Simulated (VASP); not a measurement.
A run of VASP 6.6.1 is set up as follows.

INCAR

```
SYSTEM = C
PREC     = Accurate       ! precision mode
ENCUT    = 520            ! plane-wave cutoff, eV
EDIFF    = 1E-6           ! SCF threshold, eV
ISMEAR   = 0              ! smearing method
SIGMA    = 0.1            ! smearing width, eV
LREAL    = .FALSE.        ! projectors in reciprocal space
LASPH    = .TRUE.         ! aspherical terms in the spheres
NELM     = 80             ! most SCF steps
ALGO     = Normal         ! electronic algorithm
ISIF     = 2              ! what is computed and relaxed
LWAVE    = .FALSE.        ! write WAVECAR
LCHARG   = .FALSE.        ! write CHGCAR
GGA      = PE             ! functional
NBANDS   = 26             ! bands
```

The input KPOINTS:

```
Automatic mesh
0
G
  14 8 4
  0 0 0
```

Contents of POSCAR:

```
C
1.0
    2.4665773906      0.0000000000      0.0000000000
    0.0000000000      4.2720832870      0.0000000000
    0.0000000000      0.0000000000      8.6980904799
C
8
Direct
    0.5000000000      0.6666084093      0.5000000000
    0.0000000000      0.8333915907      0.5000000000
    0.5000000000      0.1666084093      0.0000000000
    0.0000000000      0.3333915907      0.0000000000
    0.0000000000      0.6666084093      0.0000000000
    0.5000000000      0.8333915907      0.0000000000
    0.0000000000      0.1666084093      0.5000000000
    0.5000000000      0.3333915907      0.5000000000
```

Potentials or basis: VASP PAW PBE potentials, release 64 (C).

Launch:

```console
$ cat potpaw_PBE.64/C/POTCAR > POTCAR
$ mpirun -np 1 vasp_std > vasp.out
```

Problem. Estimate the pressure.

Solution. 0.3 GPa.

Stress tensor (GPa, compression positive):
```
 0.69  0.00  0.00
 0.00  0.36  0.00
 0.00  0.00 -0.04
```

Caveat: the cell differs from its parent crystal (strain along c alone, the other axes held: +2.0 %, then relaxed in part); this functional lacks dispersion, which binds layers or chains, so the pressure and a relaxed spacing across them are unreliable.

Cost: the PBE single point behind this (8 atoms in its input) took 3 min of wall time on one MPI rank of Intel Xeon Platinum 8259CL (Skylake/Cascade Lake). The host was shared with other jobs, which can slow a run.
